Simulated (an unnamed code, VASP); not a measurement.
One calculation of Si2SnB3, two programs

File INCAR:

```
PREC = Accurate
ENCUT = 600
EDIFF = 1E-6
ISMEAR = 0
SIGMA = 0.2
LREAL = F
LASPH = T
NELM = 60
ALGO = Normal
ISIF = 3
LWAVE = F
LCHARG = F
GGA = PE
IBRION = 2
NSW = 36
EDIFFG = -0.08
```

The input KPOINTS:

```
regular mesh
0
Gamma
  6 6 2
```

File POSCAR:

```
Si2SnB3
1.0
    3.3200000000      0.0000000000      0.0000000000
   -1.6600000000      2.8752043400      0.0000000000
    0.0000000000      0.0000000000      8.1400000000
Si Sn B
2 1 3
Direct
    0.3333333300      0.6666666700      0.3333000000
    0.6666666700      0.3333333300      0.6667000000
    0.0000000000      0.0000000000      0.0000000000
    0.0000000000      0.0000000000      0.2500000000
    0.6666666700      0.3333333300      0.9167000000
    0.3333333300      0.6666666700      0.5833000000
```

Input for the unnamed code:

```yaml
crystal:
  lattice:
    - [3.32, 0.0, 0.0]
    - [-1.66, 2.87520434, 0.0]
    - [0.0, 0.0, 8.14]
  atoms:
    - { symbol: Si, position: [0.33333333, 0.66666667, 0.3333] }
    - { symbol: Si, position: [0.66666667, 0.33333333, 0.6667] }
    - { symbol: Sn, position: [0.0, 0.0, 0.0] }
    - { symbol: B, position: [0.0, 0.0, 0.25] }
    - { symbol: B, position: [0.66666667, 0.33333333, 0.9167] }
    - { symbol: B, position: [0.33333333, 0.66666667, 0.5833] }
basis:
  ecutwfc: 420
kpoints:
  mp_grid: { grid: [6, 6, 2] }
hamiltonian:
  xc: pbe
scf:
  occupations: { method: gaussian, width: 0.2 }
  lower_state_search: "off"
output:
  forces: true
  stress: true
  eigenvalues: true
relax:
  adjacent_minimum: "off"
  f_tol: 0.08
  max_steps: 16
  cell: { stress_tol: 0.8 }
```

Alike in both runs: task relaxation of cell and atoms; functional PBE; k mesh 6 × 6 × 2; occupations gaussian, width 0.2 eV; no spin polarisation.

```csv
,VASP,unnamed code
version,VASP 6.6.1,unnamed code
potentials or method,"VASP PAW PBE potentials, release 64 (Si, Sn_d, B)","scalar-relativistic, plane waves, PAW"
plane-wave cutoff (eV),600,420
valence electrons in the cell,31,31
```

The unnamed code gave:

| Item | Value |
| --- | --- |
| gap on the k mesh at the Fermi level, each at its own relaxed structure (eV) | none |
| relaxed volume (Å³/atom) | 14.71 |
| relaxed length of the cell vector where the two differ most in proportion (Å) | 8.680 |

Q: Which values does VASP return?

A: gap on the k mesh at the Fermi level, each at its own relaxed structure (eV): none; relaxed volume (Å³/atom): 14.72; relaxed length of the cell vector where the two differ most in proportion (Å): 8.706.

A gap of «none» marks a metal or a gap that the smearing closes.

The k mesh is coarse, so the values compare programs but aren't converged.

Time and hardware:

- unnamed code: 35 s of wall time on 1 thread of an Intel Xeon at 2.5 GHz (Skylake/Cascade Lake), started by `dft run input.yaml --threads 1 --pin off --max-ram 2560MiB --backend cpu --events-out ev --progress --plain --runs-dir out`.

Each run was timed once on a shared host, so it is rough. The unnamed code's time covers its whole relaxation, of 6 steps. The unnamed code was a development build.
